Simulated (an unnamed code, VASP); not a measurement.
One calculation of Be3Cd, two programs

Contents of INCAR:

```
PREC     = Accurate       # precision mode
ENCUT    = 520            # plane-wave cutoff, eV
EDIFF    = 1E-6           # SCF threshold, eV
ISMEAR   = 1              # smearing method
SIGMA    = 0.1            # smearing width, eV
LREAL    = False          # projectors in reciprocal space
LASPH    = True           # aspherical terms in the spheres
NELM     = 80             # most SCF steps
ALGO     = Fast           # electronic algorithm
ISIF     = 2              # what is computed and relaxed
LWAVE    = False          # write WAVECAR
LCHARG   = False          # write CHGCAR
GGA      = RP             # functional
NBANDS   = 17             # bands
```

Contents of KPOINTS:

```
regular mesh
0
Gamma
  14 14 14
```

Contents of POSCAR:

```
Be3Cd
1.0
    3.5882009411      0.0000000000      0.0000000000
    0.0000000000      3.5882009411      0.0000000000
    0.0000000000      0.0000000000      3.5882009411
Be Cd
3 1
Direct
    0.0000000000      0.5000000000      0.5000000000
    0.5000000000      0.0000000000      0.5000000000
    0.5000000000      0.5000000000      0.0000000000
    0.0000000000      0.0000000000      0.0000000000
```

Input for the unnamed code:

```yaml
crystal:
  lattice:
    - [3.5882009411, 0.0, 0.0]
    - [0.0, 3.5882009411, 0.0]
    - [0.0, 0.0, 3.5882009411]
  atoms:
    - { symbol: Be, position: [0.0, 0.5, 0.5] }
    - { symbol: Be, position: [0.5, 0.0, 0.5] }
    - { symbol: Be, position: [0.5, 0.5, 0.0] }
    - { symbol: Cd, position: [0.0, 0.0, 0.0] }
kpoints:
  mp_grid: { grid: [14, 14, 14] }
hamiltonian:
  xc: rpbe
scf:
  occupations: { method: methfessel_paxton, width: 0.025 }
output:
  forces: true
  eigenvalues: true
  stress: true
```

Alike in both runs: task single point; functional RPBE; k mesh 14 × 14 × 14; no spin polarisation.

```csv
,VASP,unnamed code
version,VASP 6.6.1,unnamed code
potentials or method,"VASP PAW PBE potentials, release 64 (Be, Cd)","scalar-relativistic, plane waves, PAW"
plane-wave cutoff (eV),520,420
occupations,"methfessel-paxton of order 1, width 0.1 eV","methfessel-paxton of order 1, width 0.025 eV"
valence electrons in the cell,18,26
```

```csv
,VASP,unnamed code,unnamed code less VASP
gap on the k mesh at the Fermi level (eV),none,none,-
pressure (GPa),3.0,2.7,-0.28
```

VASP's potentials were made for PBE, not for RPBE. A gap of «none» marks a metal or a gap that the smearing closes. VASP's potentials hold 18 valence electrons a cell and the unnamed code's 26, so a difference there can come from the potentials and not from the codes.

Run times:

|  | unnamed code | VASP |
| --- | --- | --- |
| wall time | 5.6 s | not given |
| run on | 1 thread | 1 core |
| processor | Arm Neoverse V1 | AMD EPYC 7R13 (Zen 3) |
| launch command | `dft run input.yaml --threads 1 --pin off --max-ram 2560MiB --backend cpu --events-out ev --progress --plain --runs-dir out` | `mpirun -np 1 vasp_std > vasp.out` |

Each run was timed once on a shared host, so it is rough. A time includes anything else that the run computed. The unnamed code was a development build. These times show the scale of the cost.
